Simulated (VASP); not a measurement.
Wanted: the native input for a VASP 6.6.1 run.

```
Task                   : single point
Functional             : PBEsol
Potentials or basis    : VASP PAW PBE potentials, release 64 (Ni)
Cutoff                 : 520 eV
k mesh                 : 24 × 24 × 24
Occupations            : gaussian, width 0.15 eV
Spin                   : collinear spin, ferromagnetic start
Starting moments       : [0.5] μB
Dipole correction      : no
Further INCAR settings : ALGO = Normal; EDIFF = 1e-06; NBANDS = 15
```

The structure of Ni lies in POSCAR:

```
Ni
1.0
   -1.2730182324      1.2730182324      1.4944127076
    1.2730182324     -1.2730182324      1.4944127076
    1.2730182324      1.2730182324     -1.4944127076
Ni
1
Direct
    0.0000000000      0.0000000000      0.0000000000
```

This cell differs from its parent crystal: strain -0.080 along x and y, +0.080 along z.

One way to write it, as run:

INCAR

```
SYSTEM = Ni
  ALGO = Normal
  EDIFF = 1E-6
  ENCUT = 520
  GGA = PS
  ISIF = 2
  ISMEAR = 0
  ISPIN = 2
  LASPH = .True.
  LCHARG = .False.
  LMAXMIX = 4
  LORBIT = 11
  LREAL = .False.
  LWAVE = .False.
  MAGMOM = 0.5
  NBANDS = 15
  NELM = 150
  PREC = Accurate
  SIGMA = 0.15
```

KPOINTS

```
k-points
0
Gamma
  24 24 24
  0 0 0
```

Potentials or basis: VASP PAW PBE potentials, release 64 (Ni).

Launch:

```bash
$ cat potpaw_PBE.64/Ni/POTCAR > POTCAR
$ mpirun -np 1 vasp_std > vasp.out
```

It gave:

```json
{
 "Pressure": "19.9 GPa",
 "Net moment": "0.54 μB per cell",
 "Site moments": "Ni +0.54 μB",
 "Valence electrons inside the program's atomic spheres": "Ni 9.55"
}
```

Caveat: the cell differs from its parent crystal (strain -0.080 along x and y, +0.080 along z); the stress differs along the axes, from 16 to 28 GPa; the PAW data sets were made with another functional, which shifts forces and pressure a little.

Run time: 2.1 min on 1 thread of Intel(R) Xeon(R) 6975P-C (Granite Rapids), on a shared host, peak memory 0.32 GiB.
